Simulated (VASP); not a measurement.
# Ga2O3 (d.b) (R-3c) in VASP: further runs

The runs below take Ga2O3 (d.b) through single point, with PBE+D3(BJ).

Program: VASP 6.6.1. These are calculated values, not measurements. Logs are shortened: lines on timing, memory, paths and dates and some standing lists are left out, and cuts for length are marked.

### 1 The cell of the first run

The structure is trigonal, space group R-3c (No. 167). Conventional cell: a = 5.000 Å, b = 5.000 Å, c = 13.470 Å, α = 90.00°, β = 90.00°, γ = 120.00°. Within 2.6 Å of Ga (site symmetry 3) lie 6 O at 1.93 to 2.08 Å. Within 2.6 Å of O (site symmetry 2) lie 4 Ga at 1.93 to 2.08 Å.

### 2 Single point, PBE+D3(BJ)

INCAR

```
PREC = Accurate ; ENCUT = 600
EDIFF = 1E-6 ; ISMEAR = 0
SIGMA = 0.1 ; LREAL = False
LASPH = True ; NELM = 120
ALGO = Normal ; ISIF = 2
LWAVE = False ; LCHARG = False
GGA = PE ; IVDW = 12
NBANDS = 55 ; GGA_COMPAT = False
```

KPOINTS

```
regular mesh
0
Gamma
  6 6 6
```

POSCAR

```
Ga2O3
1.0
    2.5000000000      1.4433757000      4.4900000000
   -2.5000000000      1.4433757000      4.4900000000
    0.0000000000     -2.8867513000      4.4900000000
Ga O
4 6
Direct
    0.3550000000      0.3550000000      0.3550000000
    0.1450000000      0.1450000000      0.1450000000
    0.6450000000      0.6450000000      0.6450000000
    0.8550000000      0.8550000000      0.8550000000
    0.5550000000      0.9450000000      0.2500000000
    0.2500000000      0.5550000000      0.9450000000
    0.9450000000      0.2500000000      0.5550000000
    0.4450000000      0.0550000000      0.7500000000
    0.7500000000      0.4450000000      0.0550000000
    0.0550000000      0.7500000000      0.4450000000
```

Potentials or basis: VASP PAW PBE potentials, release 64 (Ga_d, O).

Launch:

```sh
$ cat potpaw_PBE.64/Ga_d/POTCAR potpaw_PBE.64/O/POTCAR > POTCAR
$ mpirun -np 1 vasp_std > vasp.out
```

OUTCAR:

```text
PREC = Accurate
   ENCUT = 600
   EDIFF = 1E-6
   ISMEAR = 0
   LREAL = False
   LASPH = True
   NELM = 120
   ISIF = 2
   GGA = PE
   IVDW = 12
 IVDW          = 12

 ion  position               nearest neighbor table
   1  0.355  0.355  0.355-   8 1.93   9 1.93  10 1.93   6 2.08   5 2.08   7 2.08   2 2.83
   2  0.145  0.145  0.145-   8 1.93  10 1.93   9 1.93   7 2.08   5 2.08   6 2.08   1 2.83
   3  0.645  0.645  0.645-   5 1.93   6 1.93   7 1.93   9 2.08   8 2.08  10 2.08   4 2.83
   4  0.855  0.855  0.855-   5 1.93   7 1.93   6 1.93  10 2.08   8 2.08   9 2.08   3 2.83
   5  0.555  0.945  0.250-   3 1.93   4 1.93   1 2.08   2 2.08
   6  0.250  0.555  0.945-   3 1.93   4 1.93   1 2.08   2 2.08
   7  0.945  0.250  0.555-   4 1.93   3 1.93   2 2.08   1 2.08
   8  0.445  0.055  0.750-   1 1.93   2 1.93   3 2.08   4 2.08
   9  0.750  0.445  0.055-   1 1.93   2 1.93   3 2.08   4 2.08
  10  0.055  0.750  0.445-   2 1.93   1 1.93   4 2.08   3 2.08

  LATTYP: Found a trigonal (rhomboedric) cell.
 ALAT       =     5.3379240732
 COS(alpha) =     0.5613024302

  Lattice vectors:

 A1 = (   2.5000000000,   1.4433757000,   4.4900000000)
 A2 = (  -2.5000000000,   1.4433757000,   4.4900000000)
 A3 = (   0.0000000000,  -2.8867513000,   4.4900000000)

Analysis of symmetry for initial positions (statically):
=====================================================================
 Subroutine PRICEL returns:
 Original cell was already a primitive cell.

 Routine SETGRP: Setting up the symmetry group for a
 trigonal (rhombohedral) supercell.

 Subroutine GETGRP returns: Found 12 space group operations
 (whereof  6 operations were pure point group operations)
 out of a pool of 12 trial point group operations.

The static configuration has the point symmetry S_6 .
 The point group associated with its full space group is D_3d.

Analysis of symmetry for dynamics (positions and initial velocities):
=====================================================================
 Subroutine PRICEL returns:
 Original cell was already a primitive cell.

 Routine SETGRP: Setting up the symmetry group for a
 trigonal (rhombohedral) supercell.

 Subroutine GETGRP returns: Found 12 space group operations
 (whereof  6 operations were pure point group operations)
 out of a pool of 12 trial point group operations.

The dynamic configuration has the point symmetry S_6 .
 The point group associated with its full space group is D_3d.

[... 122 lines left out ...]
   POTIM  = 0.5000    time-step for ionic-motion
   TEBEG  =    0.0;   TEEND  =   0.0 temperature during run
   PSTRESS=    0.0 pullay stress
   NELECT =      88.0000    total number of electrons
   NUPDOWN=      -1.0000    fix difference up-down
   EMIN   =  10.00;   EMAX   =-10.00  energy-range for DOS
   EFERMI =   0.00;   METHOD = LEGACY
   ISMEAR =     0;   SIGMA  =   0.10  broadening in eV -4-tet -1-fermi 0-gaus
   EFERMI_NEDOS =   21; number of points for ismear=-14 and -15
   IALGO  =     38    algorithm
   IMIX   =      4    mixing-type and parameters
     AMIX     =   0.40;   BMIX     =  1.00
     AMIX_MAG =   1.60;   BMIX_MAG =  1.00
  volume/ion in A,a.u.               =       9.72        65.60
  Fermi-wavevector in a.u.,A,eV,Ry     =   1.583665  2.992693 34.123353  2.507996
  Thomas-Fermi vector in A             =   2.683401
   LORBIT       =      0    0 simple, 1 ext, 2 COOP (PROOUT), +10 PAW based schemes
   GGA     = PE    functional components
   LHFCALC =     F    Hartree Fock is set to
   AEXX    =    0.0000 exact exchange contribution
   IVDW    =    12    specifies the selected vdW correction
   LEPSILON=     F    determine dielectric tensor
   LRPA    =     F    only Hartree local field effects (RPA)
 non-spin polarized calculation
 Gauss-broadening in eV      SIGMA  =   0.10
  energy-cutoff  :      600.00
  volume of cell :       97.21
 maximum number of plane-waves:      3266
 NGX is ok and might be reduce to    48
   NGX = 21   NGY = 21   NGZ = 21

 number of electron      88.0000005 magnetization

 Free energy of the ion-electron system (eV)
  ---------------------------------------------------
  ext. energy  EPLUGINS =         0.00000000
  ---------------------------------------------------
  free energy    TOTEN  =       -59.30157966 eV

  energy without entropy =      -59.30157966  energy(sigma->0) =      -59.30157966

 E-fermi :   4.8821     XC(G=0): -12.1531

 val. band max:        4.4572358982   @ k =  -0.1667   0.1667   0.0000
 cond. band min:       7.2178936137   @ k =   0.0000   0.0000   0.0000
 fundamental gap:      2.7606577156
 Fermi energy:         4.8820918130

 k-point     1 :       0.0000    0.0000    0.0000
  band No.  band energies     occupation
      1     -14.4884      2.00000
      2     -12.5149      2.00000
      3     -12.5149      2.00000
      4     -12.4720      2.00000
      5     -12.4597      2.00000
      6     -12.4597      2.00000
[... 1381 lines left out ...]
     54      16.5211      0.00000
     55      16.7811      0.00000

 [... further k-points ...]

------------------------ aborting loop because EDIFF is reached ----------------------------------------

 Edisp (eV)   -2.14854

 E8    (eV) :    -0.8407

  FORCE on cell =-STRESS in cart. coord.  units (eV):
  Direction    XX          YY          ZZ          XY          YZ          ZX
  --------------------------------------------------------------------------------------
  -------------------------------------------------------------------------------------
  Total       2.83931     2.83931     2.59404     0.00000     0.00000    -0.00000
  in kB      46.79579    46.79579    42.75336     0.00000     0.00000    -0.00000
  external pressure =       45.45 kB  Pullay stress =        0.00 kB

 VOLUME and BASIS-vectors are now :
 -----------------------------------------------------------------------------
  energy-cutoff  :      600.00
  volume of cell :       97.21
      direct lattice vectors                 reciprocal lattice vectors
     2.500000000  1.443375700  4.490000000     0.200000000  0.115470054  0.074239049
    -2.500000000  1.443375700  4.490000000    -0.200000000  0.115470054  0.074239049
     0.000000000 -2.886751300  4.490000000     0.000000000 -0.230940109  0.074239051

 POSITION                                       TOTAL-FORCE (eV/Angst)
 -----------------------------------------------------------------------------------
      0.00000      0.00000      4.78185         0.000000      0.000000      0.109798
      0.00000      0.00000      1.95315         0.000000     -0.000000     -0.109798
      0.00000      0.00000      8.68815         0.000000     -0.000000     -0.109798
      0.00000      0.00000     11.51685         0.000000      0.000000      0.109798
     -0.97500      1.44338      7.85750        -0.116561      0.000000      0.000000
     -0.76250     -1.56606      7.85750         0.058280     -0.100945      0.000000
      1.73750      0.12269      7.85750         0.058280      0.100945      0.000000
      0.97500     -1.44338      5.61250         0.116561      0.000000     -0.000000
      0.76250      1.56606      5.61250        -0.058280      0.100945      0.000000
     -1.73750     -0.12269      5.61250        -0.058280     -0.100945      0.000000
 -----------------------------------------------------------------------------------
    total drift:                               -0.000000     -0.000000      0.000000

  FREE ENERGIE OF THE ION-ELECTRON SYSTEM (eV)
  ---------------------------------------------------
  free  energy   TOTEN  =       -61.4501236628 eV

  energy  without entropy=      -61.4501236628  energy(sigma->0) =      -61.45012366
```

OSZICAR:

```text
N       E                     dE             d eps       ncg     rms          rms(c)
DAV:   1     0.128445922493E+04    0.12845E+04   -0.43462E+04  4269   0.328E+03
DAV:   2     0.227498790880E+03   -0.10570E+04   -0.98825E+03  3536   0.886E+02
DAV:   3    -0.449510001136E+02   -0.27245E+03   -0.26501E+03  4077   0.282E+02
DAV:   4    -0.670245367759E+02   -0.22074E+02   -0.21828E+02  4260   0.857E+01
DAV:   5    -0.678741835116E+02   -0.84965E+00   -0.84786E+00  4721   0.174E+01    0.172E+01
DAV:   6    -0.591926337170E+02    0.86815E+01   -0.28358E+01  6306   0.599E+01    0.460E+00
DAV:   7    -0.593464279656E+02   -0.15379E+00   -0.29447E+00  3915   0.962E+00    0.325E+00
DAV:   8    -0.593329324605E+02    0.13496E-01   -0.47064E-01  5355   0.560E+00    0.130E+00
DAV:   9    -0.593006331849E+02    0.32299E-01   -0.18350E-01  5640   0.484E+00    0.211E-01
DAV:  10    -0.593014202616E+02   -0.78708E-03   -0.12135E-02  5147   0.106E+00    0.574E-02
DAV:  11    -0.593015609470E+02   -0.14069E-03   -0.15269E-03  4400   0.435E-01    0.210E-02
DAV:  12    -0.593015774061E+02   -0.16459E-04   -0.23211E-04  4234   0.151E-01    0.120E-02
DAV:  13    -0.593015803627E+02   -0.29566E-05   -0.31763E-05  4816   0.349E-02    0.557E-03
DAV:  14    -0.593015796576E+02    0.70508E-06   -0.24709E-06  3422   0.125E-02
   1 F= -.61450124E+02 E0= -.61450124E+02  d E =-.228941E-10
```

stdout:

```text
POSCAR found type information on POSCAR GaO
 POSCAR found :  2 types and      10 ions
 scaLAPACK will be used
 LDA part: xc-table for (Slater+PW92), standard interpolation
 POSCAR, INCAR and KPOINTS ok, starting setup
 FFT: planning ... GRIDC
 FFT: planning ... GRID_SOFT
 FFT: planning ... GRID
 WAVECAR not read
 entering main loop
```

It took 3.2 min on 1 thread of Intel Xeon Platinum 8488C (Sapphire Rapids), shared host; peak memory 0.41 GiB.

Results:

```yaml
Free_energy: -61.4501 eV
Pressure: 4.5 GPa
Largest_force: 0.117 eV/Å
Band_gap_on_the_k_mesh: 2.76 eV, indirect (least direct gap 3.01 eV)
Dispersion_energy_per_atom: -0.215 eV
```

Forces on the atoms (eV/Å):
```
Ga   0.000  0.000  0.110
Ga   0.000  0.000 -0.110
Ga   0.000  0.000 -0.110
Ga   0.000  0.000  0.110
O   -0.117  0.000  0.000
O    0.058 -0.101  0.000
O    0.058  0.101  0.000
O    0.117  0.000  0.000
O   -0.058  0.101  0.000
O   -0.058 -0.101  0.000
```

A k mesh can miss the band edges.

(Continued in part 2 of 2.)
